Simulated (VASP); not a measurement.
# Sb (R-3m) in VASP: settings compared

The runs below take Sb through electric field gradients, with PBEsol, r2SCAN, HSE06.

All numbers are computed with VASP 6.6.1; they aren't measurements. Logs are shortened: lines on timing, memory, paths and dates and some standing lists are left out, and cuts for length are marked.

## 1. The cell of the first run

Symmetry: R-3m, No. 166, trigonal system. Conventional cell: a = 4.308 Å, b = 4.308 Å, c = 11.274 Å, α = 90.00°, β = 90.00°, γ = 120.00°. Sb (site symmetry 3m) has 6 Sb at 2.91 to 3.35 Å within 3.8 Å.

## 2. Electric field gradients, PBEsol

The input, INCAR:

```
SYSTEM = Sb
PREC     = Accurate       ! precision mode
ENCUT    = 400            ! plane-wave cutoff, eV
EDIFF    = 1E-8           ! SCF threshold, eV
ISMEAR   = -1             ! smearing method
SIGMA    = 0.05           ! smearing width, eV
LREAL    = .False.        ! projectors in reciprocal space
LASPH    = .True.         ! aspherical terms in the spheres
NELM     = 120            ! most SCF steps
ALGO     = Normal         ! electronic algorithm
ISIF     = 2              ! what is computed and relaxed
LWAVE    = .False.        ! write WAVECAR
LCHARG   = .False.        ! write CHGCAR
GGA      = PS             ! functional
LEFG     = .True.       
NBANDS   = 12             ! bands
GGA_COMPAT= .False.
```

The input, KPOINTS:

```
regular mesh
0
Gamma
  3 3 3
  0 0 0
```

The input, POSCAR:

```
Sb
1.0
    2.1542000000      1.2437279499      3.7580000000
   -2.1542000000      1.2437279499      3.7580000000
    0.0000000000     -2.4874558998      3.7580000000
Sb
2
Direct
    0.2334900000      0.2334900000      0.2334900000
    0.7665100000      0.7665100000      0.7665100000
```

Potentials or basis: VASP PAW PBE potentials, release 64 (Sb).

Command:

```sh
cat potpaw_PBE.64/Sb/POTCAR > POTCAR
mpirun -np 1 vasp_std > vasp.out
```

OUTCAR:

```text
SYSTEM = Sb
   PREC = Accurate
   ENCUT = 400
   EDIFF = 1E-8
   ISMEAR = -1
   LREAL = .False.
   LASPH = .True.
   NELM = 120
   ISIF = 2
   GGA = PS

 ion  position               nearest neighbor table
   1  0.233  0.233  0.233-   2 2.91   2 2.91   2 2.91   2 3.35   2 3.35   2 3.35
   2  0.767  0.767  0.767-   1 2.91   1 2.91   1 2.91   1 3.35   1 3.35   1 3.35

  LATTYP: Found a trigonal (rhomboedric) cell.
 ALAT       =     4.5066618304
 COS(alpha) =     0.5430253624

  Lattice vectors:

 A1 = (   2.1542000000,   1.2437279499,   3.7580000000)
 A2 = (  -2.1542000000,   1.2437279499,   3.7580000000)
 A3 = (   0.0000000000,  -2.4874558998,   3.7580000000)

Analysis of symmetry for initial positions (statically):
=====================================================================
 Subroutine PRICEL returns:
 Original cell was already a primitive cell.

 Routine SETGRP: Setting up the symmetry group for a
 trigonal (rhombohedral) supercell.

 Subroutine GETGRP returns: Found 12 space group operations
 (whereof 12 operations were pure point group operations)
 out of a pool of 12 trial point group operations.

The static configuration has the point symmetry D_3d.

Analysis of symmetry for dynamics (positions and initial velocities):
=====================================================================
 Subroutine PRICEL returns:
 Original cell was already a primitive cell.

 Routine SETGRP: Setting up the symmetry group for a
 trigonal (rhombohedral) supercell.

 Subroutine GETGRP returns: Found 12 space group operations
 (whereof 12 operations were pure point group operations)
 out of a pool of 12 trial point group operations.

The dynamic configuration has the point symmetry D_3d.

 Subroutine INISYM returns: Found 12 space group operations
 (whereof 12 operations are pure point group operations),
 and found     1 'primitive' translations

----------------------------------------------------------------------------------------

                                     Primitive cell

  volume of cell :      60.4115

  direct lattice vectors                    reciprocal lattice vectors
[... 114 lines left out ...]
  energy without entropy =       -9.22342581  energy(sigma->0) =       -9.22342635

 E-fermi :   7.1328     XC(G=0):  -9.6630

 val. band max:        6.5214991583   @ k =   0.3333   0.3333   0.3333
 cond. band min:       7.8209378233   @ k =   0.3333  -0.0000  -0.0000
 fundamental gap:      1.2994386650
 Fermi energy:         7.1328255751

 k-point     1 :       0.0000    0.0000    0.0000
  band No.  band energies     occupation
      1      -5.5788      2.00000
      2       2.3274      2.00000
      3       5.0696      2.00000
      4       5.3709      2.00000
      5       5.3709      2.00000
      6       9.2545      0.00000
      7       9.8525      0.00000
      8       9.8525      0.00000
      9      12.1894      0.00000
     10      12.1894      0.00000
     11      12.3019      0.00000
     12      13.6138      0.00000
[... 61 lines left out ...]
 k-point     6 :      -0.3333    0.3333    0.3333
  band No.  band energies     occupation
      1      -3.2141      2.00000
      2      -1.7046      2.00000
      3       2.0233      2.00000
      4       4.3442      2.00000
      5       5.0158      2.00000
      6       9.4293      0.00000
      7       9.5997      0.00000
      8      12.1040      0.00000
      9      12.5998      0.00000
     10      13.9754      0.00000
     11      14.7189      0.00000
     12      16.9821      0.00000

------------------------ aborting loop because EDIFF is reached ----------------------------------------

  FORCE on cell =-STRESS in cart. coord.  units (eV):
  Direction    XX          YY          ZZ          XY          YZ          ZX
  --------------------------------------------------------------------------------------
  -------------------------------------------------------------------------------------
  Total        0.6429410      0.6429410     -0.2074362      0.0000000     -0.0000000      0.0000000
  in kB       17.0514874     17.0514874     -5.5014314      0.0000000     -0.0000000      0.0000000
  external PRESSURE =       9.5338478 kB  Pullay stress =       0.0000000 kB

 VOLUME and BASIS-vectors are now :
 -----------------------------------------------------------------------------
  energy-cutoff  :      400.00
  volume of cell :       60.41
      direct lattice vectors                 reciprocal lattice vectors
     2.154200000  1.243727950  3.758000000     0.232104726  0.134005726  0.088699663
    -2.154200000  1.243727950  3.758000000    -0.232104726  0.134005726  0.088699663
     0.000000000 -2.487455900  3.758000000     0.000000000 -0.268011452  0.088699663

 POSITION                                       TOTAL-FORCE (eV/Angst)
 -----------------------------------------------------------------------------------
      0.00000      0.00000      2.63237         0.000000      0.000000     -0.137641
      0.00000      0.00000      8.64163         0.000000     -0.000000      0.137641
 -----------------------------------------------------------------------------------
    total drift:                                0.000000      0.000000     -0.000000

  FREE ENERGIE OF THE ION-ELECTRON SYSTEM (eV)
  ---------------------------------------------------
  free  energy   TOTEN  =        -9.2234268846 eV

  energy  without entropy=       -9.2234258133  energy(sigma->0) =       -9.22342635

 Electric field gradients (V/A^2)
---------------------------------------------------------------------
 ion       V_xx      V_yy      V_zz      V_xy      V_xz      V_yz
---------------------------------------------------------------------
   1      12.898    12.898   -25.795    -0.000     0.000    -0.000
   2      12.898    12.898   -25.795    -0.000    -0.000    -0.000
---------------------------------------------------------------------

 Electric field gradients after diagonalization (V/A^2)
 (convention: |V_zz| > |V_xx| > |V_yy|)
----------------------------------------------------------------------
 ion       V_xx      V_yy      V_zz     asymmetry (V_yy - V_xx)/ V_zz
----------------------------------------------------------------------
   1      12.898    12.898   -25.795       0.000
   2      12.898    12.898   -25.795       0.000
----------------------------------------------------------------------

           NMR quadrupolar parameters

 Cq : quadrupolar parameter    Cq=e*Q*V_zz/h
 eta: asymmetry parameters     (V_yy - V_xx)/ V_zz
 Q  : nuclear electric quadrupole moment in mb (millibarn)
----------------------------------------------------------------------
 ion       Cq(MHz)       eta       Q (mb)
----------------------------------------------------------------------
   1      -0.062       0.000       1.000
   2      -0.062       0.000       1.000
----------------------------------------------------------------------
```

Run time: 6.4 s. Hardware: 1 thread of Intel Xeon 8481C, shared host; peak memory 0.16 GiB.

Results:

- Free energy: -9.2234 eV
- Pressure: 1.0 GPa
- Largest force: 0.138 eV/Å
- Band gap on the k mesh: 1.30 eV (least direct gap 1.34 eV)
- Largest electric field gradient by atom: Sb -25.8 V/Å²

Forces on the atoms (eV/Å):
```
Sb   0.000  0.000 -0.138
Sb   0.000  0.000  0.138
```

Levels at points of the mesh, in eV from the valence-band top:
```
           k point  band 2  band 3  band 4  band 5  band 6  band 7  band 8  band 9
(0.00, 0.00, 0.00)   -4.19   -1.45   -1.15   -1.15    2.73    3.33    3.33    5.67
```

Electric field gradients, principal values (V/Å²):
```
atom   least  middle  greatest (by size)
1 Sb  12.898  12.898             -25.795
2 Sb  12.898  12.898             -25.795
```

Caveat: the k points lie up to 0.59 Å⁻¹ apart; without QUAD_EFG the Cq values of the log hold for a quadrupole moment of 1 mb, not for the nuclei; the PAW data sets were made with another functional, which shifts forces and pressure a little; spin-orbit coupling is left out, which moves the levels of the heavy elements. A k mesh can miss the band edges.

## 3. Electric field gradients, r2SCAN

POSCAR is that of step 2.

The input, INCAR.step1:

```
ALGO     = Normal         # electronic algorithm
EDIFF    = 1E-5           # SCF threshold, eV
ENCUT    = 440            # plane-wave cutoff, eV
GGA      = PE             # functional
GGA_COMPAT= F            
ISMEAR   = -1             # smearing method
LASPH    = T              # aspherical terms in the spheres
LCHARG   = F              # write CHGCAR
LREAL    = F              # projectors in reciprocal space
LWAVE    = T              # write WAVECAR
NBANDS   = 12             # bands
NELM     = 120            # most SCF steps
PREC     = Accurate       # precision mode
SIGMA    = 0.05           # smearing width, eV
```

The input, INCAR.step2:

```
ALGO     = Normal         # electronic algorithm
EDIFF    = 1E-8           # SCF threshold, eV
ENCUT    = 440            # plane-wave cutoff, eV
GGA_COMPAT= F            
ISIF     = 2              # what is computed and relaxed
ISMEAR   = -1             # smearing method
ISTART   = 1            
LASPH    = T              # aspherical terms in the spheres
LCHARG   = F              # write CHGCAR
LEFG     = T            
LMIXTAU  = T            
LREAL    = F              # projectors in reciprocal space
LWAVE    = F              # write WAVECAR
METAGGA  = R2SCAN         # meta-GGA
NBANDS   = 12             # bands
NELM     = 120            # most SCF steps
PREC     = Accurate       # precision mode
SIGMA    = 0.05           # smearing width, eV
```

The input, KPOINTS:

```
k-points
0
Gamma
  9 9 9
```

Potentials or basis: VASP PAW PBE potentials, release 64 (Sb).

Command:

```sh
cat potpaw_PBE.64/Sb/POTCAR > POTCAR
cp INCAR.step1 INCAR
mpirun -np 1 vasp_std > vasp.out
cp INCAR.step2 INCAR
mpirun -np 1 vasp_std > vasp.out
```

OUTCAR:

```text
EDIFF = 1E-8
   ENCUT = 440
   ISIF = 2
   ISMEAR = -1
   ISTART = 1
   LASPH = T
   LREAL = F
   METAGGA = R2SCAN
   NELM = 120
   PREC = Accurate

 ion  position               nearest neighbor table
   1  0.233  0.233  0.233-   2 2.91   2 2.91   2 2.91   2 3.35   2 3.35   2 3.35
   2  0.767  0.767  0.767-   1 2.91   1 2.91   1 2.91   1 3.35   1 3.35   1 3.35

  LATTYP: Found a trigonal (rhomboedric) cell.
 ALAT       =     4.5066618304
 COS(alpha) =     0.5430253624

  Lattice vectors:

 A1 = (   2.1542000000,   1.2437279499,   3.7580000000)
 A2 = (  -2.1542000000,   1.2437279499,   3.7580000000)
 A3 = (   0.0000000000,  -2.4874558998,   3.7580000000)

Analysis of symmetry for initial positions (statically):
=====================================================================
 Subroutine PRICEL returns:
 Original cell was already a primitive cell.

 Routine SETGRP: Setting up the symmetry group for a
 trigonal (rhombohedral) supercell.

 Subroutine GETGRP returns: Found 12 space group operations
 (whereof 12 operations were pure point group operations)
 out of a pool of 12 trial point group operations.

The static configuration has the point symmetry D_3d.

Analysis of symmetry for dynamics (positions and initial velocities):
=====================================================================
 Subroutine PRICEL returns:
 Original cell was already a primitive cell.

 Routine SETGRP: Setting up the symmetry group for a
 trigonal (rhombohedral) supercell.

 Subroutine GETGRP returns: Found 12 space group operations
 (whereof 12 operations were pure point group operations)
 out of a pool of 12 trial point group operations.

The dynamic configuration has the point symmetry D_3d.

 Subroutine INISYM returns: Found 12 space group operations
 (whereof 12 operations are pure point group operations),
 and found     1 'primitive' translations

----------------------------------------------------------------------------------------

                                     Primitive cell

  volume of cell :      60.4115

  direct lattice vectors                    reciprocal lattice vectors
     2.154200000  1.243727950  3.758000000     0.232104726  0.134005726  0.088699663
    -2.154200000  1.243727950  3.758000000    -0.232104726  0.134005726  0.088699663
     0.000000000 -2.487455900  3.758000000     0.000000000 -0.268011452  0.088699663

  length of vectors
     4.506661830  4.506661830  4.506661830     0.282307932  0.282307932  0.282307932

  position of ions in fractional coordinates (direct lattice)
     0.233490000  0.233490000  0.233490000
     0.766510000  0.766510000  0.766510000

  ion indices of the primitive-cell ions
   primitive index   ion index
                 1           1
                 2           2

----------------------------------------------------------------------------------------

 KPOINTS: k-points

[... 82 lines left out ...]
   ISMEAR =    -1;   SIGMA  =   0.05  broadening in eV -4-tet -1-fermi 0-gaus
   EFERMI_NEDOS =   21; number of points for ismear=-14 and -15
   IALGO  =     38    algorithm
   IMIX   =      4    mixing-type and parameters
     AMIX     =   0.40;   BMIX     =  1.00
     AMIX_MAG =   1.60;   BMIX_MAG =  1.00
  volume/ion in A,a.u.               =      30.21       203.84
  Fermi-wavevector in a.u.,A,eV,Ry     =   0.898880  1.698637 10.993305  0.807985
  Thomas-Fermi vector in A             =   2.021644
   LORBIT       =      0    0 simple, 1 ext, 2 COOP (PROOUT), +10 PAW based schemes
   METAGGA = R2SCAN    functional components
   LHFCALC =     F    Hartree Fock is set to
   AEXX    =    0.0000 exact exchange contribution
   IVDW    =     0    specifies the selected vdW correction
   LEPSILON=     F    determine dielectric tensor
   LRPA    =     F    only Hartree local field effects (RPA)
 non-spin polarized calculation
  energy-cutoff  :      440.00
  volume of cell :       60.41
 maximum number of plane-waves:      1288
   NGX = 15   NGY = 15   NGZ = 15

 number of electron       9.9999999 magnetization

 Free energy of the ion-electron system (eV)
  ---------------------------------------------------
  ext. energy  EPLUGINS =         0.00000000
  ---------------------------------------------------
  free energy    TOTEN  =       -51.38559822 eV

  energy without entropy =      -51.38387123  energy(sigma->0) =      -51.38473472

 E-fermi :   7.3092     XC(G=0):  -9.9958

 val. band max:        7.2782685539   @ k =   0.3333   0.2222   0.2222
 cond. band min:       7.3387316884   @ k =   0.4444  -0.0000  -0.0000
 fundamental gap:      0.0604631345
 Fermi energy:         7.3092485797

 k-point     1 :       0.0000    0.0000    0.0000
  band No.  band energies     occupation
      1      -6.0990      2.00000
      2       2.4583      2.00000
      3       4.9701      2.00000
      4       5.2319      2.00000
      5       5.2319      2.00000
      6       9.3947      0.00000
      7      10.0442      0.00000
      8      10.0442      0.00000
      9      12.6616      0.00000
     10      12.6616      0.00000
     11      12.8804      0.00000
     12      14.3630      0.00000
[... 331 lines left out ...]
 k-point    24 :       0.4444    0.4444   -0.0000
  band No.  band energies     occupation
      1      -3.7522      2.00000
      2      -0.9598      2.00000
      3       1.7178      2.00000
      4       3.2949      2.00000
      5       3.3489      2.00000
      6       8.9948      0.00000
      7      12.3397      0.00000
      8      13.0105      0.00000
      9      14.0995      0.00000
     10      16.1505      0.00000
     11      17.5690      0.00000
     12      18.5325      0.00000

 [... further k-points ...]

------------------------ aborting loop because EDIFF is reached ----------------------------------------

  FORCE on cell =-STRESS in cart. coord.  units (eV):
  Direction    XX          YY          ZZ          XY          YZ          ZX
  --------------------------------------------------------------------------------------
  -------------------------------------------------------------------------------------
  Total        0.7158657      0.7158657      0.6461840     -0.0000000     -0.0000000      0.0000000
  in kB       18.9855283     18.9855283     17.1374944     -0.0000000     -0.0000000      0.0000000
  external PRESSURE =      18.3695170 kB  Pullay stress =       0.0000000 kB

 VOLUME and BASIS-vectors are now :
 -----------------------------------------------------------------------------
  energy-cutoff  :      440.00
  volume of cell :       60.41
      direct lattice vectors                 reciprocal lattice vectors
     2.154200000  1.243727950  3.758000000     0.232104726  0.134005726  0.088699663
    -2.154200000  1.243727950  3.758000000    -0.232104726  0.134005726  0.088699663
     0.000000000 -2.487455900  3.758000000     0.000000000 -0.268011452  0.088699663

 POSITION                                       TOTAL-FORCE (eV/Angst)
 -----------------------------------------------------------------------------------
      0.00000      0.00000      2.63237         0.000000      0.000000      0.062401
      0.00000      0.00000      8.64163         0.000000     -0.000000     -0.062401
 -----------------------------------------------------------------------------------
    total drift:                               -0.000000      0.000000     -0.000000

  FREE ENERGIE OF THE ION-ELECTRON SYSTEM (eV)
  ---------------------------------------------------
  free  energy   TOTEN  =       -51.3855982162 eV

  energy  without entropy=      -51.3838712338  energy(sigma->0) =      -51.38473472

 Electric field gradients (V/A^2)
---------------------------------------------------------------------
 ion       V_xx      V_yy      V_zz      V_xy      V_xz      V_yz
---------------------------------------------------------------------
   1      29.501    29.501   -59.003    -0.000     0.000    -0.000
   2      29.501    29.501   -59.003     0.000    -0.000    -0.000
---------------------------------------------------------------------

 Electric field gradients after diagonalization (V/A^2)
 (convention: |V_zz| > |V_xx| > |V_yy|)
----------------------------------------------------------------------
 ion       V_xx      V_yy      V_zz     asymmetry (V_yy - V_xx)/ V_zz
----------------------------------------------------------------------
   1      29.501    29.501   -59.003       0.000
   2      29.501    29.501   -59.003       0.000
----------------------------------------------------------------------

           NMR quadrupolar parameters

 Cq : quadrupolar parameter    Cq=e*Q*V_zz/h
 eta: asymmetry parameters     (V_yy - V_xx)/ V_zz
 Q  : nuclear electric quadrupole moment in mb (millibarn)
----------------------------------------------------------------------
 ion       Cq(MHz)       eta       Q (mb)
----------------------------------------------------------------------
   1      -0.143       0.000       1.000
   2      -0.143       0.000       1.000
----------------------------------------------------------------------
```

Wall time 2.4 min (1 thread of Intel Xeon 8481C, shared host); peak memory 0.2 GiB.

Results:

```yaml
Free_energy: -51.3856 eV
Pressure: 1.8 GPa
Largest_force: 0.062 eV/Å
Largest_electric_field_gradient_by_atom: Sb -59.0 V/Å²
```

Forces in eV/Å, atoms in the order of the input:
```
Sb   0.000  0.000  0.062
Sb   0.000  0.000 -0.062
```

Levels at points of the mesh, in eV from the Fermi level:
```tsv
k point	band 1	band 2	band 3	band 4	band 5	band 6	band 7	band 8	band 9	band 10
(0.00, 0.00, 0.00)	-13.41	-4.85	-2.34	-2.08	-2.08	2.09	2.73	2.73	5.35	5.35
```

Electric field gradients, principal values (V/Å²):
```csv
atom,least,middle,greatest (by size)
1 Sb,29.501,29.501,-59.003
2 Sb,29.501,29.501,-59.003
```

Caveat: without QUAD_EFG the Cq values of the log hold for a quadrupole moment of 1 mb, not for the nuclei; the PAW data sets were made with another functional, which shifts forces and pressure a little; spin-orbit coupling is left out, which moves the levels of the heavy elements.

(Part 1 of 3 ends here.)
